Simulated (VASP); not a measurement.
# SiC in VASP: single point with revPBE+D3(BJ)

Aim: the single point of SiC with revPBE+D3(BJ).

All numbers are computed with VASP 6.6.1; they aren't measurements. Logs are shortened: lines on timing, memory, paths and dates and some standing lists are left out, and cuts for length are marked.

## (1) The cell of the first run

The cell holds a sheet with vacuum, 2 atoms: a = 3.096 Å, b = 3.096 Å, c = 23.800 Å, α = 90.00°, β = 90.00°, γ = 120.00°.

## (2) Single point, revPBE+D3(BJ)

Contents of INCAR:

```
SYSTEM = SiC
ALGO     = Normal         ! electronic algorithm
DIPOL    = 0.5 0.5 0.294
EDIFF    = 1E-6           ! SCF threshold, eV
ENCUT    = 520            ! plane-wave cutoff, eV
GGA      = RE             ! functional
GGA_COMPAT= .False.      
IDIPOL   = 3            
ISIF     = 2              ! what is computed and relaxed
ISMEAR   = 0              ! smearing method
IVDW     = 12             ! dispersion correction
LASPH    = .True.         ! aspherical terms in the spheres
LCHARG   = .False.        ! write CHGCAR
LDIPOL   = .True.       
LREAL    = .False.        ! projectors in reciprocal space
LWAVE    = .False.        ! write WAVECAR
NBANDS   = 11             ! bands
NELM     = 120            ! most SCF steps
NELMDL   = -8           
PREC     = Accurate       ! precision mode
SIGMA    = 0.03           ! smearing width, eV
```

Contents of KPOINTS:

```
k-points
0
Gamma
  12 12 1
  0 0 0
```

Contents of POSCAR:

```
SiC
1.0
    3.0962195087      0.0000000000      0.0000000000
   -1.5481097544      2.6814047503      0.0000000000
    0.0000000000      0.0000000000     23.8000000000
Si C
1 1
Direct
    0.3333333333      0.6666666667      0.2941176471
    0.6666666667      0.3333333333      0.2941176471
```

Potentials or basis: VASP PAW PBE potentials, release 64 (Si, C).

Run with:

```
$ cat potpaw_PBE.64/Si/POTCAR potpaw_PBE.64/C/POTCAR > POTCAR
$ mpirun -np 1 vasp_std > vasp.out
```

OUTCAR:

```text
SYSTEM = SiC
   EDIFF = 1E-6
   ENCUT = 520
   GGA = RE
   ISIF = 2
   ISMEAR = 0
   IVDW = 12
   LASPH = .True.
   LREAL = .False.
   NELM = 120
   NELMDL = -8
   PREC = Accurate
 IVDW          = 12

 ion  position               nearest neighbor table
   1  0.333  0.667  0.294-   2 1.79   2 1.79   2 1.79
   2  0.667  0.333  0.294-   1 1.79   1 1.79   1 1.79

  LATTYP: Found a hexagonal cell.
 ALAT       =     3.0962195087
 C/A-ratio  =     7.6867935019

  Lattice vectors:

 A1 = (   3.0962195087,   0.0000000000,   0.0000000000)
 A2 = (  -1.5481097544,   2.6814047503,   0.0000000000)
 A3 = (   0.0000000000,   0.0000000000,  23.8000000000)

Analysis of symmetry for initial positions (statically):
=====================================================================
 Subroutine PRICEL returns:
 Original cell was already a primitive cell.

 Routine SETGRP: Setting up the symmetry group for a
 hexagonal supercell.

 Subroutine GETGRP returns: Found 12 space group operations
 (whereof  6 operations were pure point group operations)
 out of a pool of 24 trial point group operations.

The static configuration has the point symmetry C_3v.
 The point group associated with its full space group is D_3h.

Analysis of symmetry for dynamics (positions and initial velocities):
=====================================================================
 Subroutine PRICEL returns:
 Original cell was already a primitive cell.

 Routine SETGRP: Setting up the symmetry group for a
 hexagonal supercell.

 Subroutine GETGRP returns: Found 12 space group operations
 (whereof  6 operations were pure point group operations)
 out of a pool of 24 trial point group operations.

The dynamic configuration has the point symmetry C_3v.
 The point group associated with its full space group is D_3h.

 Subroutine INISYM returns: Found 12 space group operations
 (whereof  6 operations are pure point group operations),
 and found     1 'primitive' translations

----------------------------------------------------------------------------------------

                                     Primitive cell

  volume of cell :     197.5928

  direct lattice vectors                    reciprocal lattice vectors
     3.096219509  0.000000000  0.000000000     0.322974517  0.186469424  0.000000000
    -1.548109754  2.681404750  0.000000000     0.000000000  0.372938849  0.000000000
     0.000000000  0.000000000 23.800000000     0.000000000  0.000000000  0.042016807

  length of vectors
[... 92 lines left out ...]
   EFERMI_NEDOS =   21; number of points for ismear=-14 and -15
   IALGO  =     38    algorithm
   IMIX   =      4    mixing-type and parameters
     AMIX     =   0.40;   BMIX     =  1.00
     AMIX_MAG =   1.60;   BMIX_MAG =  1.00
  volume/ion in A,a.u.               =      98.80       666.71
  Fermi-wavevector in a.u.,A,eV,Ry     =   0.562144  1.062299  4.299525  0.316006
  Thomas-Fermi vector in A             =   1.598740
   LORBIT       =      0    0 simple, 1 ext, 2 COOP (PROOUT), +10 PAW based schemes
   GGA     = RE    functional components
   LHFCALC =     F    Hartree Fock is set to
   AEXX    =    0.0000 exact exchange contribution
   IVDW    =    12    specifies the selected vdW correction
   LEPSILON=     F    determine dielectric tensor
   LRPA    =     F    only Hartree local field effects (RPA)
 non-spin polarized calculation
 Gauss-broadening in eV      SIGMA  =   0.03
  energy-cutoff  :      520.00
  volume of cell :      197.59
 maximum number of plane-waves:      5347
 NGX is ok and might be reduce to    24

 dipolmoment           0.000000      0.000000     -0.000001 electrons x Angstroem

 number of electron       8.0000000 magnetization

 dipolmoment           0.000000      0.000000      0.000004 electrons x Angstroem

 Free energy of the ion-electron system (eV)
  ---------------------------------------------------
  ext. energy  EPLUGINS =         0.00000000
  ---------------------------------------------------
  free energy    TOTEN  =       -13.55026455 eV

  energy without entropy =      -13.55026455  energy(sigma->0) =      -13.55026455

 E-fermi :  -3.3675     XC(G=0):  -1.8455

 val. band max:       -3.5592780381   @ k =   0.3333   0.3333   0.0000
 cond. band min:      -0.9905308246   @ k =   0.5000   0.0000   0.0000
 fundamental gap:      2.5687472135
 Fermi energy:        -3.3674883497

 k-point     1 :       0.0000    0.0000    0.0000
  band No.  band energies     occupation
      1     -17.2581      2.00000
      2      -7.3058      2.00000
      3      -4.8828      2.00000
      4      -4.8828      2.00000
      5      -0.4684      0.00000
      6       1.0414      0.00000
      7       1.3689      0.00000
      8       1.9151      0.00000
      9       2.0079      0.00000
     10       3.0120      0.00000
     11       3.4345      0.00000
[... 239 lines left out ...]
 k-point    19 :       0.3333    0.3333    0.0000
  band No.  band energies     occupation
      1     -13.7454      2.00000
      2     -10.7952      2.00000
      3      -9.1908      2.00000
      4      -3.5593      2.00000
      5      -0.9869      0.00000
      6       3.4181      0.00000
      7       3.7011      0.00000
      8       5.3119      0.00000
      9       6.9623      0.00000
     10       7.7835      0.00000
     11       7.9156      0.00000

------------------------ aborting loop because EDIFF is reached ----------------------------------------

 vacuum level on the upper side and lower side of the slab       (xc-potential included)        -0.008        -0.008

 Edisp (eV)   -0.51914

 E8    (eV) :    -0.3508

  FORCE on cell =-STRESS in cart. coord.  units (eV):
  Direction    XX          YY          ZZ          XY          YZ          ZX
  --------------------------------------------------------------------------------------
  -------------------------------------------------------------------------------------
  Total      -0.06758    -0.06758    -0.00700     0.00000     0.00000     0.00000
  in kB      -0.54800    -0.54800    -0.05675     0.00000     0.00000     0.00000
  external pressure =       -0.38 kB  Pullay stress =        0.00 kB

 VOLUME and BASIS-vectors are now :
 -----------------------------------------------------------------------------
  energy-cutoff  :      520.00
  volume of cell :      197.59
      direct lattice vectors                 reciprocal lattice vectors
     3.096219509  0.000000000  0.000000000     0.322974517  0.186469424  0.000000000
    -1.548109754  2.681404750  0.000000000     0.000000000  0.372938849  0.000000000
     0.000000000  0.000000000 23.800000000     0.000000000  0.000000000  0.042016807

 POSITION                                       TOTAL-FORCE (eV/Angst)
 -----------------------------------------------------------------------------------
     -0.00000      1.78760      7.00000        -0.000000     -0.000000      0.000000
      1.54811      0.89380      7.00000         0.000000      0.000000      0.000000
 -----------------------------------------------------------------------------------
    total drift:                                0.000000     -0.000000      0.000037

  FREE ENERGIE OF THE ION-ELECTRON SYSTEM (eV)
  ---------------------------------------------------
  free  energy   TOTEN  =       -14.0694071417 eV

  energy  without entropy=      -14.0694071417  energy(sigma->0) =      -14.06940714

 vacuum level on the upper side and lower side of the slab         1.370         1.370
```

OSZICAR:

```text
N       E                     dE             d eps       ncg     rms          rms(c)
DAV:   1     0.508453112922E+02    0.50845E+02   -0.26966E+03   418   0.485E+02
DAV:   2    -0.874747443630E+01   -0.59593E+02   -0.53367E+02   589   0.979E+01
DAV:   3    -0.161743331317E+02   -0.74269E+01   -0.74120E+01   583   0.411E+01
[... 16 lines left out ...]
DAV:  20    -0.135502202968E+02   -0.23307E-04   -0.28640E-06   614   0.639E-03    0.514E-03
DAV:  21    -0.135502524274E+02   -0.32131E-04   -0.27078E-06   531   0.562E-03    0.284E-03
DAV:  22    -0.135502608259E+02   -0.83985E-05   -0.21443E-07   542   0.175E-03    0.243E-03
DAV:  23    -0.135502638030E+02   -0.29770E-05   -0.25003E-07   528   0.203E-03    0.105E-03
DAV:  24    -0.135502645454E+02   -0.74246E-06   -0.29164E-08   557   0.754E-04
   1 F= -.14069407E+02 E0= -.14069407E+02  d E =-.418274E-21
```

stdout:

```text
POSCAR found type information on POSCAR SiC
 POSCAR found :  2 types and       2 ions
 scaLAPACK will be used
 -----------------------------------------------------------------------------
|                                                                             |
|                                                                             |
|     You enforced a specific xc type in the INCAR file but a different       |
|     I HOPE YOU KNOW WHAT YOU ARE DOING!                                     |
|                                                                             |
 -----------------------------------------------------------------------------

 LDA part: xc-table for (Slater+PW92), standard interpolation
 POSCAR, INCAR and KPOINTS ok, starting setup
 FFT: planning ... GRIDC
 FFT: planning ... GRID_SOFT
 FFT: planning ... GRID
 WAVECAR not read
 entering main loop
```

It took 39 s on 1 thread of Intel Xeon Platinum 8488C (Sapphire Rapids), shared host; peak memory 0.31 GiB.

What came out:

```
Free energy                : -14.0694 eV
Band gap on the k mesh     : 2.57 eV
Dispersion energy per atom : -0.260 eV
```

Caveat: the PAW data sets were made with another functional, which shifts forces and pressure a little.
